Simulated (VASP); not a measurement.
# W18Se35S (a cell with a defect) in VASP: single point with PBE

Aim: the single point of W18Se35S (a cell with a defect) with PBE.

Program: VASP 6.6.1. These are calculated values, not measurements. Logs are shortened: lines on timing, memory, paths and dates and some standing lists are left out, and cuts for length are marked.

## (1) The cell of the first run

The cell holds a defect, 54 atoms: a = 9.750 Å, b = 9.750 Å, c = 12.826 Å, α = 90.00°, β = 90.00°, γ = 120.00°.

## (2) Single point, PBE, collinear spin

Contents of INCAR:

```
PREC = Accurate
ENCUT = 400
EDIFF = 1E-6
ISMEAR = -1
SIGMA = 0.01
LREAL = Auto
LASPH = T
NELM = 200
ALGO = Normal
ISIF = 2
LWAVE = F
LCHARG = T
ISPIN = 2
MAGMOM = 0.03 0.03 0.03 0.04 0.03 0.04 0.03 0.03 0.04 0.03 0.03 0.04 0.03 0.03 0.03 0.03 0.03 0.03 0 0.01 0.01 0 0 0.01 0.01 0 0 0.01 0.01 0 0 0.01 0.01 0 0 0.01 0 0 0.01 0.01 0 0 0.01 0.01 0 0 0.01 0.01 0 0 0.01 0.01 0 0.01
LORBIT = 11
NUPDOWN = 1.0
LMAXMIX = 4
GGA = PE
LELF = T
LVHAR = T
NBANDS = 271
NELECT = 467.0
GGA_COMPAT = F
```

Contents of KPOINTS:

```
regular mesh
0
Gamma
  1 1 1
```

Contents of POSCAR:

```
W18Se35S
1.0
    9.7497821442      0.0000000848      0.0000000000
   -4.8748911455      8.4435589758      0.0000000000
    0.0000000000      0.0000000000     12.8261208339
W Se S
18 35 1
Direct
    0.2223426452      0.1103571423      0.7485301305
    0.1108940149      0.2234191142      0.2510679529
    0.2221230375      0.4435733483      0.7485092754
    0.1104828117      0.5564511983      0.2514893377
    0.2218992202      0.7767792566      0.7485725962
    0.1106561923      0.8900138162      0.2515169999
    0.5551794316      0.1101213745      0.7485515774
    0.4454817810      0.2262336012      0.2505648943
    0.5552249010      0.4434930038      0.7487594535
    0.4452069330      0.5555148987      0.2506071398
    0.5554305511      0.7767789922      0.7485137722
    0.4443740762      0.8903633887      0.2514753266
    0.8885080662      0.1100052720      0.7485972617
    0.7774159811      0.2232805277      0.2511233954
    0.8888805769      0.4437056520      0.7485381378
    0.7746064942      0.5553652876      0.2505375154
    0.8885437373      0.7766163650      0.7485513447
    0.7773627041      0.8900167627      0.2510313304
    0.1118003777      0.2207143583      0.8811253687
    0.2229424610      0.1146847151      0.3834664083
    0.1115541950      0.2203452497      0.6161207862
    0.2212243143      0.1129279344      0.1186252704
    0.1117841028      0.5539805383      0.8812543689
    0.2226747662      0.4466532478      0.3835707917
    0.1115107585      0.5537171421      0.6159572489
    0.2210178225      0.4463935874      0.1185827635
    0.1117999649      0.8872733195      0.8811290870
    0.2212658905      0.7798947008      0.3837715188
    0.1115282326      0.8869669949      0.6161558617
    0.2209919731      0.7795286613      0.1190992946
    0.4449954635      0.2205367726      0.8813182431
    0.5545867843      0.1146278093      0.3835557317
    0.4450198497      0.2207680805      0.6158810164
    0.5544087336      0.1129501848      0.1185866962
    0.4449320728      0.5540147496      0.8811916822
    0.4451250083      0.5534707629      0.6159362077
    0.5542017127      0.4463468453      0.1155777792
    0.4449934683      0.8872206761      0.8811551715
    0.5545258184      0.7785275976      0.3834855151
    0.4447569087      0.8869502604      0.6160893220
    0.5542069370      0.7796032307      0.1186501479
    0.7783559742      0.2206550550      0.8811000134
    0.8880070295      0.1132358145      0.3836048889
    0.7781155674      0.2203600386      0.6161791971
    0.8878197880      0.1129488818      0.1184229552
    0.7785406809      0.5539929140      0.8812302164
    0.8865695374      0.4466562354      0.3834949708
    0.7777109065      0.5534158781      0.6159663075
    0.8876814708      0.4462977565      0.1186509747
    0.7783115149      0.8871556517      0.8812747953
    0.8864679571      0.7782536890      0.3834916041
    0.7780544429      0.8868170853      0.6160421510
    0.8877122746      0.7793422514      0.1185680805
    0.5544726188      0.4467065330      0.3701312262
```

Potentials or basis: VASP PAW PBE potentials, release 64 (W_sv, Se, S).

Run with:

```sh
> cat potpaw_PBE.64/W_sv/POTCAR potpaw_PBE.64/Se/POTCAR potpaw_PBE.64/S/POTCAR > POTCAR
> mpirun -np 1 vasp_gam > vasp.out
```

OUTCAR:

```text
PREC = Accurate
   ENCUT = 400
   EDIFF = 1E-6
   ISMEAR = -1
   LREAL = Auto
   LASPH = T
   NELM = 200
   ISIF = 2
   ISPIN = 2
   LORBIT = 11
   NUPDOWN = 1.0
   GGA = PE
   NELECT = 467.0

 ion  position               nearest neighbor table
   1  0.222  0.110  0.749-  21 2.52  19 2.52  33 2.54  31 2.54  29 2.54  27 2.54   7 3.25   9 3.25
                             3 3.25   5 3.25  13 3.25  17 3.25
   2  0.111  0.223  0.251-  20 2.52  22 2.52  43 2.54  26 2.54  24 2.54  45 2.54   8 3.25  10 3.25
                             4 3.25   6 3.25  14 3.25  18 3.25
   3  0.222  0.444  0.749-  25 2.52  23 2.52  19 2.54  35 2.54  21 2.54  36 2.54   9 3.25  11 3.25
                            15 3.25   5 3.25   1 3.25  13 3.25
   4  0.110  0.556  0.251-  26 2.52  24 2.53  30 2.54  28 2.54  47 2.54  49 2.54  14 3.25   2 3.25
                             6 3.25  12 3.26  10 3.27  16 3.27
   5  0.222  0.777  0.749-  29 2.52  27 2.52  40 2.54  23 2.54  38 2.54  25 2.54  15 3.25  17 3.25
                             7 3.25   3 3.25   1 3.25  11 3.25
   6  0.111  0.890  0.252-  28 2.52  30 2.52  22 2.54  51 2.54  53 2.54  20 2.54   2 3.25  18 3.25
                             4 3.25  12 3.25  16 3.27   8 3.27
   7  0.555  0.110  0.749-  31 2.52  33 2.52  44 2.53  38 2.54  40 2.54  42 2.54   1 3.25   5 3.25
                             9 3.25  13 3.25  11 3.25  15 3.25
   8  0.445  0.226  0.251-  54 2.41  32 2.53  34 2.53  20 2.54  22 2.54  37 2.54  16 3.21  10 3.21
                             2 3.25  14 3.25  12 3.27   6 3.27
   9  0.555  0.443  0.749-  36 2.52  35 2.52  48 2.54  31 2.54  33 2.54  46 2.54   1 3.25   3 3.25
[... 53 lines left out ...]
  53  0.888  0.779  0.119-  18 2.52  16 2.54   6 2.54
  54  0.554  0.447  0.370-  10 2.40  16 2.41   8 2.41

  LATTYP: Found a hexagonal cell.
 ALAT       =     9.7497821442
 C/A-ratio  =     1.3155289671

  Lattice vectors:

 A1 = (   9.7497821442,   0.0000000848,   0.0000000000)
 A2 = (  -4.8748911455,   8.4435589758,   0.0000000000)
 A3 = (   0.0000000000,   0.0000000000,  12.8261208339)

Analysis of symmetry for initial positions (statically):
=====================================================================
 Subroutine PRICEL returns:
 Original cell was already a primitive cell.

 Routine SETGRP: Setting up the symmetry group for a
 hexagonal supercell.

 Subroutine GETGRP returns: Found  1 space group operations
 (whereof  1 operations were pure point group operations)
 out of a pool of 24 trial point group operations.

The static configuration has the point symmetry C_1 .

Analysis of symmetry for dynamics (positions and initial velocities):
=====================================================================
 Subroutine PRICEL returns:
 Original cell was already a primitive cell.

 Routine SETGRP: Setting up the symmetry group for a
 hexagonal supercell.

 Subroutine GETGRP returns: Found  1 space group operations
 (whereof  1 operations were pure point group operations)
 out of a pool of 24 trial point group operations.

The dynamic configuration has the point symmetry C_1 .

Analysis of structural, dynamic, and magnetic symmetry:
=====================================================================
 Subroutine PRICEL returns:
 Original cell was already a primitive cell.

 Routine SETGRP: Setting up the symmetry group for a
 hexagonal supercell.

 Subroutine GETGRP returns: Found  1 space group operations
 (whereof  1 operations were pure point group operations)
 out of a pool of 24 trial point group operations.

The overall configuration has the point symmetry C_1 .

 Subroutine INISYM returns: Found  1 space group operations
 (whereof  1 operations are pure point group operations),
 and found     1 'primitive' translations

----------------------------------------------------------------------------------------

                                     Primitive cell

  volume of cell :    1055.8830

[... 158 lines left out ...]
 SYSTEM =  unknown system
   PREC   = accura    normal or accurate (medium, high low for compatibility)
   ISTART =      0    job   : 0-new  1-cont  2-samecut
   ICHARG =      2    charge: 1-file 2-atom 10-const
   ISPIN  =      2    spin polarized calculation?
   LNONCOLLINEAR =      F non collinear calculations
   LSORBIT =      F    spin-orbit coupling
   LASPH  =      T    aspherical Exc in radial PAW
   ENCUT  =  400.0 eV  29.40 Ry    5.42 a.u.  15.90 15.90 20.92*2*pi/ulx,y,z
   NELM   =    200;   NELMIN=  2; NELMDL= -5     # of ELM steps
   EDIFF  = 0.1E-05   stopping-criterion for ELM
   LREAL  =      T    real-space projection
   EDIFFG = 0.1E-04   stopping-criterion for IOM
   NSW    =      0    number of steps for IOM
   IBRION =     -1    ionic relax: 0-MD 1-quasi-New 2-CG
   NFREE  =      0    steps in history (QN), initial steepest desc. (CG)
   ISIF   =      2    stress and relaxation
   ISYM   =      2    0-nonsym 1-usesym 2-fastsym
   POTIM  = 0.5000    time-step for ionic-motion
   TEBEG  =    0.0;   TEEND  =   0.0 temperature during run
   PSTRESS=    0.0 pullay stress
   NELECT =     467.0000    total number of electrons
   NUPDOWN=       1.0000    fix difference up-down
   EMIN   =  10.00;   EMAX   =-10.00  energy-range for DOS
   EFERMI =   0.00;   METHOD = LEGACY
   ISMEAR =    -1;   SIGMA  =   0.01  broadening in eV -4-tet -1-fermi 0-gaus
   EFERMI_NEDOS =   21; number of points for ismear=-14 and -15
   IALGO  =     38    algorithm
   IMIX   =      4    mixing-type and parameters
     AMIX     =   0.40;   BMIX     =  1.00
     AMIX_MAG =   1.60;   BMIX_MAG =  1.00
  volume/ion in A,a.u.               =      19.55       131.95
  Fermi-wavevector in a.u.,A,eV,Ry     =   1.247312  2.357078 21.167780  1.555788
  Thomas-Fermi vector in A             =   2.381450
   LORBIT       =     11    0 simple, 1 ext, 2 COOP (PROOUT), +10 PAW based schemes
   GGA     = PE    functional components
   LHFCALC =     F    Hartree Fock is set to
   AEXX    =    0.0000 exact exchange contribution
   IVDW    =     0    specifies the selected vdW correction
   LEPSILON=     F    determine dielectric tensor
   LRPA    =     F    only Hartree local field effects (RPA)
 spin polarized calculation
  energy-cutoff  :      400.00
  volume of cell :     1055.88
 maximum number of plane-waves:      9567
 NGX is ok and might be reduce to    64

 number of electron     466.9999996 magnetization       0.9996763

 Free energy of the ion-electron system (eV)
  ---------------------------------------------------
  ext. energy  EPLUGINS =         0.00000000
  ---------------------------------------------------
  free energy    TOTEN  =      -393.23762903 eV

  energy without entropy =     -393.23215649  energy(sigma->0) =     -393.23489276

 E-fermi :   6.6175     XC(G=0): -10.9514

 val. band max:        6.5849403745   @ k =   0.0000   0.0000   0.0000
 cond. band min:       6.6436174521   @ k =   0.0000   0.0000   0.0000
 fundamental gap:      0.0586770775
 Fermi energy:         6.8451874473

 spin component 1

 k-point     1 :       0.0000    0.0000    0.0000
  band No.  band energies     occupation
      1     -67.5907      1.00000
      2     -67.5851      1.00000
      3     -67.5846      1.00000
      4     -67.5559      1.00000
      5     -67.5507      1.00000
      6     -67.5502      1.00000
[... 237 lines left out ...]
    244       8.2274      0.00000
    245       8.3645      0.00000
 Fermi energy:         6.6175002536

 spin component 2

 k-point     1 :       0.0000    0.0000    0.0000
  band No.  band energies     occupation
      1     -67.5727      1.00000
      2     -67.5670      1.00000
      3     -67.5664      1.00000
      4     -67.5382      1.00000
      5     -67.5329      1.00000
      6     -67.5325      1.00000
[... 237 lines left out ...]
    244       8.2808      0.00000
    245       8.3764      0.00000
 [bands above 245 left out]

------------------------ aborting loop because EDIFF is reached ----------------------------------------

  FORCE on cell =-STRESS in cart. coord.  units (eV):
  Direction    XX          YY          ZZ          XY          YZ          ZX
  --------------------------------------------------------------------------------------
  -------------------------------------------------------------------------------------
  Total       36.6738088     34.6622348      1.7340327     -1.5022154     -0.6708757     -0.2306343
  in kB       55.6481610     52.5958357      2.6311893     -2.2794339     -1.0179744     -0.3499602
  external PRESSURE =      36.9583953 kB  Pullay stress =       0.0000000 kB

 VOLUME and BASIS-vectors are now :
 -----------------------------------------------------------------------------
  energy-cutoff  :      400.00
  volume of cell :     1055.88
      direct lattice vectors                 reciprocal lattice vectors
     9.749782144  0.000000085  0.000000000     0.102566394  0.059216736  0.000000000
    -4.874891146  8.443558976  0.000000000    -0.000000001  0.118433471  0.000000000
     0.000000000  0.000000000 12.826120834     0.000000000  0.000000000  0.077965896

 POSITION                                       TOTAL-FORCE (eV/Angst)
 -----------------------------------------------------------------------------------
      1.62981      0.93181      9.60074         0.205867     -0.139503      0.020339
     -0.00795      1.88645      3.22023        -0.238161      0.142976      0.001817
      0.00328      3.74534      9.60047         0.216659     -0.143542      0.004687
     -1.63546      4.69843      3.22563        -0.205439      0.212271     -0.026550
     -1.62325      6.55878      9.60128         0.226661     -0.144391      0.008980
     -3.25985      7.51488      3.22599        -0.171603      0.111732     -0.046362
[... 46 lines left out ...]
      4.85579      6.58042      1.52077         0.130558     -0.035187      0.422790
      3.22834      3.77179      4.74735         0.129386     -0.096377     -0.521369
 -----------------------------------------------------------------------------------
    total drift:                                0.009145      0.012129      0.005881

  FREE ENERGIE OF THE ION-ELECTRON SYSTEM (eV)
  ---------------------------------------------------
  free  energy   TOTEN  =      -393.2376290251 eV

  energy  without entropy=     -393.2321564897  energy(sigma->0) =     -393.23489276

 total charge

# of ion       s       p       d       tot
------------------------------------------
    1        2.301   6.279   3.404  11.984
    2        2.302   6.279   3.403  11.984
    3        2.301   6.279   3.404  11.983
    4        2.302   6.278   3.400  11.980
    5        2.301   6.279   3.405  11.985
    6        2.302   6.277   3.400  11.979
[... 46 lines left out ...]
   53        1.476   2.351   0.070   3.896
   54        1.352   2.365   0.000   3.718
--------------------------------------------------
tot         94.428 197.711  63.683 355.823

 magnetization (x)

# of ion       s       p       d       tot
------------------------------------------
    1        0.002   0.000   0.037   0.039
    2        0.002   0.000   0.035   0.037
    3        0.002   0.000   0.037   0.039
    4        0.002   0.000   0.038   0.040
    5        0.002   0.000   0.037   0.039
    6        0.002   0.000   0.038   0.040
[... 46 lines left out ...]
   53        0.001   0.002   0.000   0.003
   54        0.001   0.005   0.000   0.006
--------------------------------------------------
tot          0.066   0.102   0.674   0.843
```

Wall time 13 min (1 thread of Intel Xeon 8259CL, shared host); peak memory 1 GiB.

What came out:

```yaml
Free_energy: -393.2376 eV
Largest_force: 0.546 eV/Å
Net_moment: 1.00 μB per cell
Site_moments: W +0.04; Se +0.00, +0.01 (each value once); S +0.01 μB
Valence_electrons_inside_the_program's_atomic_spheres: W 11.98; Se 3.90; S 3.72
```

Forces on the atoms (eV/Å):
```
W    0.206 -0.140  0.020
W   -0.238  0.143  0.002
W    0.217 -0.144  0.005
W   -0.205  0.212 -0.027
W    0.227 -0.144  0.009
W   -0.172  0.112 -0.046
W    0.221 -0.126  0.007
W   -0.216  0.118  0.036
W    0.232 -0.143  0.013
W   -0.191  0.118  0.019
W    0.213 -0.132  0.017
W   -0.279  0.085 -0.025
W    0.225 -0.126 -0.002
W   -0.207  0.138 -0.008
W    0.203 -0.142  0.008
W   -0.205  0.145  0.042
W    0.221 -0.129  0.016
W   -0.214  0.145  0.005
Se  -0.124  0.044 -0.420
Se   0.075 -0.091 -0.434
Se  -0.117  0.078  0.462
Se   0.111 -0.098  0.421
Se  -0.110  0.054 -0.434
Se   0.102 -0.110 -0.443
Se  -0.103  0.073  0.461
Se   0.104 -0.063  0.428
Se  -0.136  0.076 -0.424
Se   0.108 -0.086 -0.430
Se  -0.130  0.095  0.441
Se   0.110 -0.052  0.410
Se  -0.113  0.055 -0.439
Se   0.119 -0.068 -0.440
Se  -0.107  0.102  0.437
Se   0.106 -0.068  0.425
Se  -0.121  0.071 -0.428
Se  -0.108  0.078  0.412
Se   0.112 -0.053  0.429
Se  -0.111  0.058 -0.430
Se   0.127 -0.068 -0.430
Se  -0.103  0.087  0.449
Se   0.110 -0.050  0.408
Se  -0.107  0.059 -0.417
Se   0.122 -0.093 -0.437
Se  -0.103  0.082  0.451
Se   0.120 -0.070  0.423
Se  -0.123  0.060 -0.433
Se   0.099 -0.105 -0.436
Se  -0.119  0.078  0.430
Se   0.121 -0.056  0.415
Se  -0.107  0.078 -0.433
Se   0.097 -0.054 -0.444
Se  -0.098  0.100  0.460
Se   0.131 -0.035  0.423
S    0.129 -0.096 -0.521
```

Caveat: the k points lie up to 0.74 Å⁻¹ apart; the cell carries a net charge on a neutralising background, which shifts energy and pressure; the cell is charged against a uniform background, so pressure and absolute levels hang on convention; spin-orbit coupling is left out, which moves the levels of the heavy elements; the total moment is fixed, so each spin has its own Fermi level and the state may be an excited one.
